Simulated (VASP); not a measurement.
Set up this calculation in VASP 6.6.1, as the native input.

- Task: single point
- Functional: PBE
- Potentials or basis: VASP PAW PBE potentials, release 64 (Nb_sv, Sn_d, Te)
- Cutoff: 520 eV
- k mesh: 4 × 4 × 4
- Occupations: gaussian, width 0.1 eV
- Spin: no spin polarisation
- Dipole correction: no
- Further INCAR settings: ALGO = Normal; EDIFF = 1e-07; NBANDS = 38

The structure of Nb2SnTe3 lies in POSCAR:

```
Nb2SnTe3
1.0
    3.0525703800     -5.1147802500      0.0000000000
    3.0525703800      5.1147802500      0.0000000000
    0.0000000000      0.0000000000      4.7940070600
Nb Sn Te
2 1 3
Direct
    0.0000000000      0.5000000000      0.5000000000
    0.5000000000      0.0000000000      0.5000000000
    0.5000000000      0.5000000000      0.0000000000
    0.1601293000      0.8398707000      0.0000000000
    0.8398707000      0.1601293000      0.0000000000
    0.0000000000      0.0000000000      0.5000000000
```

The cell was generated, and may not be a known phase.

One way to write it, as run:

INCAR

```
SYSTEM = Nb2SnTe3
ALGO = Normal
EDIFF = 1E-7
ENCUT = 520
GGA = PE
ISIF = 2
ISMEAR = 0
LASPH = .True.
LCHARG = .False.
LREAL = .False.
LWAVE = .False.
NBANDS = 38
NELM = 100
PREC = Accurate
SIGMA = 0.1
```

KPOINTS

```
k-points
0
Gamma
  4 4 4
  0 0 0
```

Potentials or basis: VASP PAW PBE potentials, release 64 (Nb_sv, Sn_d, Te).

Run with:

```bash
$ cat potpaw_PBE.64/Nb_sv/POTCAR potpaw_PBE.64/Sn_d/POTCAR potpaw_PBE.64/Te/POTCAR > POTCAR
$ mpirun -np 1 vasp_std > vasp.out
```

It gave:

| Item | Value |
| --- | --- |
| Pressure | 3.0 GPa |
| Largest force | 2.538 eV/Å |
| Band gap on the k mesh | zero (bands 29 and 30 overlap by 0.39 eV) |

Caveat: the stress differs along the axes, from -6 to 10 GPa; spin-orbit coupling is left out, which moves the levels of the heavy elements; forces of over 1 eV/Å act on the atoms, so gaps and moduli don't describe the material at rest.

It took 83 s on 1 thread of Intel(R) Xeon(R) 6975P-C (Granite Rapids), on a shared host, peak memory 0.34 GiB.
